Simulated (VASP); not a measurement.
# Na (Im-3m) in VASP: further runs, part 2 of 2

VASP 6.6.1. Earlier steps stand in the parts before.

**4. Single point, r2SCAN (36.20 Å³/atom)**

This run uses another cell than the first one, of 36.20 Å³/atom.

The input, POSCAR:

```
Na
1.0
   -2.0839492028      2.0839492028      2.0839492028
    2.0839492028     -2.0839492028      2.0839492028
    2.0839492028      2.0839492028     -2.0839492028
Na
1
Direct
    0.0000000000      0.0000000000      0.0000000000
```

The input, INCAR.step1:

```
SYSTEM = Na
  PREC = Accurate
  ENCUT = 520
  ISMEAR = -1
  SIGMA = 0.1
  LREAL = .False.
  LASPH = .True.
  NELM = 80
  NBANDS = 10
  GGA = PE
  ALGO = Normal
  EDIFF = 1E-4
  LWAVE = .True.
  LCHARG = .False.
```

The input, INCAR.step2:

```
SYSTEM = Na
  PREC = Accurate
  ENCUT = 520
  EDIFF = 1E-7
  ISMEAR = -1
  SIGMA = 0.1
  LREAL = .False.
  LASPH = .True.
  NELM = 80
  ALGO = Normal
  ISIF = 2
  LWAVE = .False.
  LCHARG = .False.
  METAGGA = R2SCAN
  LMIXTAU = .True.
  NBANDS = 10
  ISTART = 1
```

The input, KPOINTS:

```
Automatic mesh
0
Gamma
  17 17 17
  0 0 0
```

Potentials or basis: VASP PAW PBE potentials, release 64 (Na_pv).

On the command line:

```bash
cat potpaw_PBE.64/Na_pv/POTCAR > POTCAR
cp INCAR.step1 INCAR
mpirun -np 1 vasp_std > vasp.out
cp INCAR.step2 INCAR
mpirun -np 1 vasp_std > vasp.out
```

OUTCAR:

```text
SYSTEM = Na
   PREC = Accurate
   ENCUT = 520
   EDIFF = 1E-7
   ISMEAR = -1
   LREAL = .False.
   LASPH = .True.
   NELM = 80
   ISIF = 2
   METAGGA = R2SCAN
   ISTART = 1

 ion  position               nearest neighbor table
   1  0.000  0.000  0.000-

  LATTYP: Found a body centered cubic cell.
 ALAT       =     4.1678984056

  Lattice vectors:

 A1 = (  -2.0839492028,   2.0839492028,   2.0839492028)
 A2 = (   2.0839492028,  -2.0839492028,   2.0839492028)
 A3 = (   2.0839492028,   2.0839492028,  -2.0839492028)

Analysis of symmetry for initial positions (statically):
=====================================================================
 Subroutine PRICEL returns:
 Original cell was already a primitive cell.

 Routine SETGRP: Setting up the symmetry group for a
 body centered cubic supercell.

 Subroutine GETGRP returns: Found 48 space group operations
 (whereof 48 operations were pure point group operations)
 out of a pool of 48 trial point group operations.

The static configuration has the point symmetry O_h .

[... 161 lines left out ...]
 fundamental gap:      0.1063132716
 Fermi energy:         0.4212271639

 k-point     1 :       0.0000    0.0000    0.0000
  band No.  band energies     occupation
      1     -25.5745      2.00000
      2     -25.5745      2.00000
      3     -25.5743      2.00000
      4      -3.1240      2.00000
      5      12.9892      0.00000
      6      12.9897      0.00000
      7      12.9897      0.00000
      8      14.2168      0.00000
      9      14.2168      0.00000
     10      14.8391      0.00000
[... 287 lines left out ...]
 k-point    24 :       0.1765    0.1765    0.0000
  band No.  band energies     occupation
      1     -25.5992      2.00000
      2     -25.5827      2.00000
      3     -25.5770      2.00000
      4      -1.3666      2.00000
      5       6.5615      0.00000
      6       7.4884      0.00000
      7      10.5049      0.00000
      8      12.7406      0.00000
      9      13.9916      0.00000
     10      16.3202      0.00000

 [... further k-points ...]

------------------------ aborting loop because EDIFF is reached ----------------------------------------

  FORCE on cell =-STRESS in cart. coord.  units (eV):
  Direction    XX          YY          ZZ          XY          YZ          ZX
  --------------------------------------------------------------------------------------
  -------------------------------------------------------------------------------------
  Total        0.0983903      0.0983903      0.0983903      0.0000000      0.0000000      0.0000000
  in kB        4.3545314      4.3545314      4.3545314      0.0000000      0.0000000      0.0000000
  external PRESSURE =       4.3545314 kB  Pullay stress =       0.0000000 kB

 VOLUME and BASIS-vectors are now :
 -----------------------------------------------------------------------------
  energy-cutoff  :      520.00
  volume of cell :       36.20
      direct lattice vectors                 reciprocal lattice vectors
    -2.083949203  2.083949203  2.083949203     0.000000000  0.239929073  0.239929073
     2.083949203 -2.083949203  2.083949203     0.239929073  0.000000000  0.239929073
     2.083949203  2.083949203 -2.083949203     0.239929073  0.239929073  0.000000000

 POSITION                                       TOTAL-FORCE (eV/Angst)
 -----------------------------------------------------------------------------------
      0.00000      0.00000      0.00000         0.000000     -0.000000     -0.000000
 -----------------------------------------------------------------------------------
    total drift:                                0.000000      0.000000      0.000000

  FREE ENERGIE OF THE ION-ELECTRON SYSTEM (eV)
  ---------------------------------------------------
  free  energy   TOTEN  =        -3.5590824202 eV

  energy  without entropy=       -3.5440948215  energy(sigma->0) =       -3.55158862
```

Wall time 11 min (1 thread of AMD EPYC 7R13, shared host); peak memory 0.16 GiB.

What came out:

- Free energy: -3.5591 eV
- Pressure: 0.4 GPa
- Band gap on the k mesh: zero (an odd number of electrons rules out a gap without spin polarisation)

Levels at points of the mesh, in eV from the Fermi level:
| k point | band 1 | band 2 | band 3 | band 4 | band 5 | band 6 | band 7 | band 8 |
| --- | --- | --- | --- | --- | --- | --- | --- | --- |
| (0.00, 0.00, 0.00) | -26.00 | -26.00 | -26.00 | -3.55 | 12.57 | 12.57 | 12.57 | 13.80 |

Caveat: the PAW data sets were made with another functional, which shifts forces and pressure a little.

**5. Single point, r2SCAN (39.22 Å³/atom)**

This run uses another cell than the first one, of 39.22 Å³/atom.

The input, POSCAR:

```
Na
1.0
   -2.1402992406      2.1402992406      2.1402992406
    2.1402992406     -2.1402992406      2.1402992406
    2.1402992406      2.1402992406     -2.1402992406
Na
1
Direct
    0.0000000000      0.0000000000      0.0000000000
```

The input, INCAR.step1:

```
SYSTEM = Na
PREC     = Accurate       ! precision mode
ENCUT    = 520            ! plane-wave cutoff, eV
ISMEAR   = -1             ! smearing method
SIGMA    = 0.1            ! smearing width, eV
LREAL    = .FALSE.        ! projectors in reciprocal space
LASPH    = .TRUE.         ! aspherical terms in the spheres
NELM     = 60             ! most SCF steps
NBANDS   = 10             ! bands
GGA      = PE             ! functional
ALGO     = Normal         ! electronic algorithm
EDIFF    = 1E-4           ! SCF threshold, eV
LWAVE    = .TRUE.         ! write WAVECAR
LCHARG   = .FALSE.        ! write CHGCAR
```

The input, INCAR.step2:

```
SYSTEM = Na
PREC     = Accurate       ! precision mode
ENCUT    = 520            ! plane-wave cutoff, eV
EDIFF    = 1E-6           ! SCF threshold, eV
ISMEAR   = -1             ! smearing method
SIGMA    = 0.1            ! smearing width, eV
LREAL    = .FALSE.        ! projectors in reciprocal space
LASPH    = .TRUE.         ! aspherical terms in the spheres
NELM     = 60             ! most SCF steps
ALGO     = Normal         ! electronic algorithm
ISIF     = 2              ! what is computed and relaxed
LWAVE    = .FALSE.        ! write WAVECAR
LCHARG   = .TRUE.         ! write CHGCAR
METAGGA  = R2SCAN         ! meta-GGA
LMIXTAU  = .TRUE.       
LELF     = .TRUE.         ! ELF
LVHAR    = .TRUE.       
NBANDS   = 10             ! bands
ISTART   = 1
```

The input, KPOINTS:

```
Automatic mesh
0
G
  17 17 17
  0 0 0
```

On the command line:

```bash
cat potpaw_PBE.64/Na_pv/POTCAR > POTCAR
cp INCAR.step1 INCAR
mpirun -np 1 vasp_std > vasp.out
cp INCAR.step2 INCAR
mpirun -np 1 vasp_std > vasp.out
```

It took 8.5 min on 1 thread of AMD EPYC 7R13, shared host; peak memory 0.16 GiB.

Results (log left out):

```
Free energy            : -3.5600 eV
Pressure               : -0.3 GPa
Band gap on the k mesh : zero (an odd number of electrons rules out a gap without spin polarisation)
```

Levels at points of the mesh, in eV from the Fermi level:
```
           k point  band 2  band 3  band 4  band 5  band 6  band 7
(0.00, 0.00, 0.00)  -26.07  -26.07   -3.38   12.05   12.05   12.05
```

Caveat: the PAW data sets were made with another functional, which shifts forces and pressure a little.

**6. Single point, r2SCAN (40.73 Å³/atom)**

This run uses another cell than the first one, of 40.73 Å³/atom.

The input, POSCAR:

```
Na
1.0
   -2.1673945124      2.1673945124      2.1673945124
    2.1673945124     -2.1673945124      2.1673945124
    2.1673945124      2.1673945124     -2.1673945124
Na
1
Direct
    0.0000000000      0.0000000000      0.0000000000
```

The input, INCAR.step1:

```
SYSTEM = Na
ALGO = Normal
EDIFF = 1E-4
ENCUT = 520
GGA = PE
ISMEAR = -1
LASPH = .True.
LCHARG = .False.
LREAL = .False.
LWAVE = .True.
NBANDS = 10
NELM = 80
PREC = Accurate
SIGMA = 0.1
```

The input, INCAR.step2:

```
SYSTEM = Na
ALGO = Normal
EDIFF = 1E-6
ENCUT = 520
ISIF = 2
ISMEAR = -1
ISTART = 1
LASPH = .True.
LCHARG = .True.
LELF = .True.
LMIXTAU = .True.
LREAL = .False.
LVHAR = .True.
LWAVE = .False.
METAGGA = R2SCAN
NBANDS = 10
NELM = 80
PREC = Accurate
SIGMA = 0.1
```

The input, KPOINTS:

```
k-points
0
Gamma
  17 17 17
  0 0 0
```

Potentials or basis: VASP PAW PBE potentials, release 64 (Na_pv).

On the command line:

```bash
cat potpaw_PBE.64/Na_pv/POTCAR > POTCAR
cp INCAR.step1 INCAR
mpirun -np 1 vasp_std > vasp.out
cp INCAR.step2 INCAR
mpirun -np 1 vasp_std > vasp.out
```

OUTCAR:

```text
SYSTEM = Na
   EDIFF = 1E-6
   ENCUT = 520
   ISIF = 2
   ISMEAR = -1
   ISTART = 1
   LASPH = .True.
   LREAL = .False.
   METAGGA = R2SCAN
   NELM = 80
   PREC = Accurate

 ion  position               nearest neighbor table
   1  0.000  0.000  0.000-

  LATTYP: Found a body centered cubic cell.
 ALAT       =     4.3347890248

  Lattice vectors:

 A1 = (  -2.1673945124,   2.1673945124,   2.1673945124)
 A2 = (   2.1673945124,  -2.1673945124,   2.1673945124)
[... 489 lines left out ...]
      9      12.6798      0.00000
     10      14.9380      0.00000

 [... further k-points ...]

------------------------ aborting loop because EDIFF is reached ----------------------------------------

  FORCE on cell =-STRESS in cart. coord.  units (eV):
  Direction    XX          YY          ZZ          XY          YZ          ZX
  --------------------------------------------------------------------------------------
  -------------------------------------------------------------------------------------
  Total       -0.1603561     -0.1603561     -0.1603561      0.0000000      0.0000000     -0.0000000
  in kB       -6.3084413     -6.3084413     -6.3084413      0.0000000      0.0000000     -0.0000000
  external PRESSURE =      -6.3084413 kB  Pullay stress =       0.0000000 kB

 VOLUME and BASIS-vectors are now :
 -----------------------------------------------------------------------------
  energy-cutoff  :      520.00
  volume of cell :       40.73
      direct lattice vectors                 reciprocal lattice vectors
    -2.167394512  2.167394512  2.167394512     0.000000000  0.230691735  0.230691735
     2.167394512 -2.167394512  2.167394512     0.230691735  0.000000000  0.230691735
     2.167394512  2.167394512 -2.167394512     0.230691735  0.230691735  0.000000000

 POSITION                                       TOTAL-FORCE (eV/Angst)
 -----------------------------------------------------------------------------------
      0.00000      0.00000      0.00000         0.000000     -0.000000      0.000000
 -----------------------------------------------------------------------------------
    total drift:                                0.000000      0.000000      0.000000

  FREE ENERGIE OF THE ION-ELECTRON SYSTEM (eV)
  ---------------------------------------------------
  free  energy   TOTEN  =        -3.5549911620 eV

  energy  without entropy=       -3.5390618027  energy(sigma->0) =       -3.54702648
```

OSZICAR.step1:

```text
N       E                     dE             d eps       ncg     rms          rms(c)
DAV:   1     0.276364571083E+02    0.27636E+02   -0.37508E+03  3310   0.575E+02
DAV:   2    -0.682166338953E+00   -0.28319E+02   -0.28155E+02  3404   0.145E+02
DAV:   3    -0.130606805135E+01   -0.62390E+00   -0.62345E+00  4036   0.236E+01
DAV:   4    -0.131136869802E+01   -0.53006E-02   -0.53003E-02  3906   0.215E+00
DAV:   5    -0.131144620196E+01   -0.77504E-04   -0.77503E-04  3844   0.256E-01    0.202E-01
DAV:   6    -0.131126548445E+01    0.18072E-03   -0.49092E-04  3822   0.265E-01    0.137E-01
DAV:   7    -0.131114219086E+01    0.12329E-03   -0.10309E-03  3714   0.318E-01    0.155E-02
DAV:   8    -0.131113321768E+01    0.89732E-05   -0.46893E-05  2054   0.114E-01
   1 F= -.13111332E+01 E0= -.13027545E+01  d E =-.167575E-01
```

Wall time 8.8 min (1 thread of AMD EPYC 7R13, shared host); peak memory 0.16 GiB.

Results:

* Free energy: -3.5550 eV
* Pressure: -0.6 GPa
* Band gap on the k mesh: zero (an odd number of electrons rules out a gap without spin polarisation)

Caveat: the PAW data sets were made with another functional, which shifts forces and pressure a little.

**7. Overview**

```tsv
cell	gap on the mesh (eV)	pressure (GPa)
a = 3.506 Å, angles 109.5°, 1 atom	none	1.2
a = 3.559 Å, angles 109.5°, 1 atom	none	0.6
a = 3.610 Å, angles 109.5°, 1 atom	none	0.4
a = 3.707 Å, angles 109.5°, 1 atom	none	-0.3
a = 3.754 Å, angles 109.5°, 1 atom	none	-0.6
```

Alike in all rows: task single point; level r2SCAN; potentials or basis VASP PAW PBE potentials, release 64 (Na_pv); no spin polarisation; k mesh 17 × 17 × 17; cutoff (eV) 520; smearing fermi-dirac 0.1 eV.

Caveats: the PAW data sets were made with another functional, which shifts forces and pressure a little.

Total energies depend on the potentials used, so only differences within one code and one set of settings carry meaning.

The gap in the log of VASP goes by the Fermi energy; the results here count the filled bands.